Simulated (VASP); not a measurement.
Write the native input for VASP 6.6.1 that does the following.

| Property | Result |
| --- | --- |
| Task | single point |
| Functional | LDA |
| Potentials or basis | VASP PAW LDA potentials, release 64 (Mn_pv, S) |
| Cutoff | 520 eV |
| k mesh | 9 × 9 × 9 |
| Occupations | fermi-dirac, width 0.05 eV |
| Spin | collinear spin, ferromagnetic start |
| Starting moments | [4.0, 0.0] μB |
| Dipole correction | no |
| Further INCAR settings | ALGO = Normal; EDIFF = 1e-07; NBANDS = 20 |

The structure of MnS lies in POSCAR:

```
MnS
1.0
    0.0000000000      2.6555815960      2.6555815960
    2.6555815960      0.0000000000      2.6555815960
    2.6555815960      2.6555815960      0.0000000000
Mn S
1 1
Direct
    0.0000000000      0.0000000000      0.0000000000
    0.5000000000      0.5000000000      0.5000000000
```

One way to write it, as run:

INCAR

```
ALGO     = Normal         # electronic algorithm
EDIFF    = 1E-7           # SCF threshold, eV
ENCUT    = 520            # plane-wave cutoff, eV
ISIF     = 2              # what is computed and relaxed
ISMEAR   = -1             # smearing method
ISPIN    = 2              # spin polarisation
LASPH    = T              # aspherical terms in the spheres
LCHARG   = F              # write CHGCAR
LMAXMIX  = 4              # l up to which the mixer works
LORBIT   = 11             # projections on sites
LREAL    = F              # projectors in reciprocal space
LWAVE    = F              # write WAVECAR
MAGMOM   = 4 0            # initial moments
NBANDS   = 20             # bands
NELM     = 150            # most SCF steps
PREC     = Accurate       # precision mode
SIGMA    = 0.05           # smearing width, eV
```

KPOINTS

```
k-points
0
Gamma
  9 9 9
```

Potentials or basis: VASP PAW LDA potentials, release 64 (Mn_pv, S).

Launch:

```console
$ cat potpaw_LDA.64/Mn_pv/POTCAR potpaw_LDA.64/S/POTCAR > POTCAR
$ mpirun -np 1 vasp_std > vasp.out
```

It gave:

* Pressure: -13.7 GPa
* Net moment: 4.67 μB per cell
* Site moments: Mn +4.19; S +0.11 μB
* Valence electrons inside the program's atomic spheres: Mn 11.29; S 3.68

Caveat: the cell stands under tension; a cell with one magnetic atom can't hold antiferromagnetic order, which such compounds often take.

Run time: 56 s on 1 thread of Oxide Virtual Turin-like Processor (shared host), peak memory 0.13 GiB.
